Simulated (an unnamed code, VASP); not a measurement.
# TaN: VASP beside the unnamed code

```xyz
2
Lattice="2.9065 0.0000 0.0000 -1.4533 2.5171 0.0000 0.0000 0.0000 2.8515" Properties=species:S:1:pos:R:3 pbc="T T T"
Ta    0.0000    0.0000    0.0000
N     0.0000    1.6781    1.4257
```

Alike in both runs: functional LDA; k mesh 18 × 18 × 14; occupations gaussian, width 0.1 eV; no spin polarisation.

The unnamed code relaxed the structure, and its values are those at the end. VASP's run is a single point on that final structure, the one shown.

|  | VASP | unnamed code |
| --- | --- | --- |
| version | VASP 6.6.1 | unnamed code |
| potentials or method | VASP PAW LDA potentials, release 64 (Ta_pv, N), cutoff 600 eV | scalar-relativistic, plane waves, PAW |
| valence electrons in the cell | 16 | 18 |

|  | VASP | unnamed code | unnamed code less VASP |
| --- | --- | --- | --- |
| gap on the k mesh at the Fermi level (eV) | none | none | - |
| pressure (GPa) | 2.0 | 0.0 | -1.99 |

LDA's correlation is that of Perdew and Zunger in VASP and of Perdew and Wang (1992) in the unnamed code. A gap of «none» marks a metal or a gap that the smearing closes. VASP's potentials hold 16 valence electrons a cell and the unnamed code's 18, so a difference there can come from the potentials and not from the codes.

Spin-orbit coupling is off throughout.

How long it took:

- unnamed code: 5.4 s of wall time on 4 threads of an Intel Xeon 6975P-C (Granite Rapids), started by `dft run input.yaml --threads 4 --pin off --max-ram 10240MiB --backend cpu --events-out ev --progress --plain --runs-dir out`.

Each run was timed once on a shared host, so it is rough. The unnamed code's time covers its whole relaxation, of 4 steps. The unnamed code was a development build.
